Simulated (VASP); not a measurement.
Here is a VASP 6.6.1 calculation.

File INCAR:

```
ALGO = Normal
EDIFF = 1E-8
ENCUT = 520
GGA = PS
GGA_COMPAT = False
ISIF = 2
ISMEAR = -1
LASPH = True
LCHARG = False
LEFG = True
LREAL = False
LWAVE = False
NBANDS = 14
NELM = 120
PREC = Accurate
SIGMA = 0.08
```

The input KPOINTS:

```
k-points
0
Gamma
  13 13 13
```

POSCAR

```
TaC
1.0
   -0.0445400000      2.2047300000      2.2047300000
    2.2047300000     -0.0445400000      2.2047300000
    2.2047300000      2.2047300000     -0.0445400000
Ta C
1 1
Direct
    0.0000000000      0.0000000000      0.0000000000
    0.5000000000      0.5000000000      0.5000000000
```

Potentials or basis: VASP PAW PBE potentials, release 64 (Ta_pv, C).

Launch:

```bash
$ cat potpaw_PBE.64/Ta_pv/POTCAR potpaw_PBE.64/C/POTCAR > POTCAR
$ mpirun -np 1 vasp_std > vasp.out
```

Problem. Estimate the pressure.

Solution. -2.3 GPa.

Problem. Predict the band gap on the k mesh.

Solution. Zero (an odd number of electrons rules out a gap without spin polarisation).

Electric field gradients, principal values (V/Å²):
```csv
atom,least,middle,greatest (by size)
1 Ta,4.008,4.008,-8.016
2 C,0.497,0.497,-0.994
```

Caveat: the cell differs from its parent crystal (equal xy, yz and zx shear strains of -2 %); without QUAD_EFG the Cq values of the log hold for a quadrupole moment of 1 mb, not for the nuclei; the PAW data sets were made with another functional, which shifts forces and pressure a little; spin-orbit coupling is left out, which moves the levels of the heavy elements; an odd number of electrons without spin polarisation forces a metal; a magnetic or distorted state may lie lower.

Cost: the VASP run behind this (2 atoms in its input) took 33 s of wall time on one MPI rank of Intel Xeon Platinum 8375C (Ice Lake). The host was shared with other jobs, which can slow a run.
